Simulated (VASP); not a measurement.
Here is a VASP 6.6.1 calculation.

The input INCAR:

```
PREC = Accurate ; ENCUT = 520
EDIFF = 1E-7 ; ISMEAR = -1
SIGMA = 0.01 ; LREAL = False
LASPH = True ; NELM = 120
ALGO = Normal ; ISIF = 2
LWAVE = False ; LCHARG = False
GGA = PE ; IBRION = 2
NSW = 60 ; EDIFFG = -0.03
GGA_COMPAT = False ; NELMIN = 4
KPAR = 4
```

The input KPOINTS:

```
Automatic mesh
0
Gamma
  3 3 3
```

The input POSCAR:

```
Ca8HF15
1.0
    0.0000000000      5.5160519364      5.5160519364
    5.5160519364      0.0000000000      5.5160519364
    5.5160519364      5.5160519364      0.0000000000
Ca H F
8 1 15
Direct
    0.0000000000      0.0000000000      0.0000000000
    0.0000000000      0.0000000000      0.5000000000
    0.0000000000      0.5000000000      0.0000000000
    0.0000000000      0.5000000000      0.5000000000
    0.5000000000      0.0000000000      0.0000000000
    0.5000000000      0.0000000000      0.5000000000
    0.5000000000      0.5000000000      0.0000000000
    0.5000000000      0.5000000000      0.5000000000
    0.3750000000      0.3750000000      0.3750000000
    0.3750000000      0.3750000000      0.8750000000
    0.3750000000      0.8750000000      0.3750000000
    0.3750000000      0.8750000000      0.8750000000
    0.8750000000      0.3750000000      0.3750000000
    0.8750000000      0.3750000000      0.8750000000
    0.8750000000      0.8750000000      0.3750000000
    0.8750000000      0.8750000000      0.8750000000
    0.1250000000      0.1250000000      0.1250000000
    0.1250000000      0.1250000000      0.6250000000
    0.1250000000      0.6250000000      0.1250000000
    0.1250000000      0.6250000000      0.6250000000
    0.6250000000      0.1250000000      0.1250000000
    0.6250000000      0.1250000000      0.6250000000
    0.6250000000      0.6250000000      0.1250000000
    0.6250000000      0.6250000000      0.6250000000
```

Potentials or basis: VASP PAW PBE potentials, release 64 (Ca_sv, H, F).

Command:

```console
$ cat potpaw_PBE.64/Ca_sv/POTCAR potpaw_PBE.64/H/POTCAR potpaw_PBE.64/F/POTCAR > POTCAR
$ mpirun -np 4 vasp_std > vasp.out
```

What does it give for the energy gained by relaxing?

0.1 meV/atom.

What does it give for the band gap on the k mesh?

5.35 eV.

Final structure:
```
Ca H F
1.0
     0.00000    5.51605    5.51605
     5.51605    0.00000    5.51605
     5.51605    5.51605    0.00000
Ca H F
8 1 15
Cartesian
  0.0028 0.0028 0.0028
  2.7552 2.7552 0.0028
  2.7552 0.0028 2.7552
  5.5152 2.7588 2.7588
  0.0028 2.7552 2.7552
  2.7588 5.5152 2.7588
  2.7588 2.7588 5.5152
  5.5152 5.5152 5.5152
  4.1370 4.1370 4.1370
  6.8951 6.8951 4.1371
  6.8951 4.1371 6.8951
  9.6531 6.8951 6.8951
  4.1371 6.8951 6.8951
  6.8951 9.6531 6.8951
  6.8951 6.8951 9.6531
  9.6531 9.6531 9.6531
  1.3790 1.3790 1.3790
  4.1370 4.1370 1.3914
  4.1370 1.3914 4.1370
  6.8827 4.1370 4.1370
  1.3914 4.1370 4.1370
  4.1370 6.8827 4.1370
  4.1370 4.1370 6.8827
  6.8951 6.8951 6.8951
```

Time and hardware: the PBE relaxation behind this (24 atoms in its input) needed 4.2 min on 4 MPI ranks of Intel Xeon Platinum 8259CL (Skylake/Cascade Lake). The host was shared with other jobs, which can slow a run.
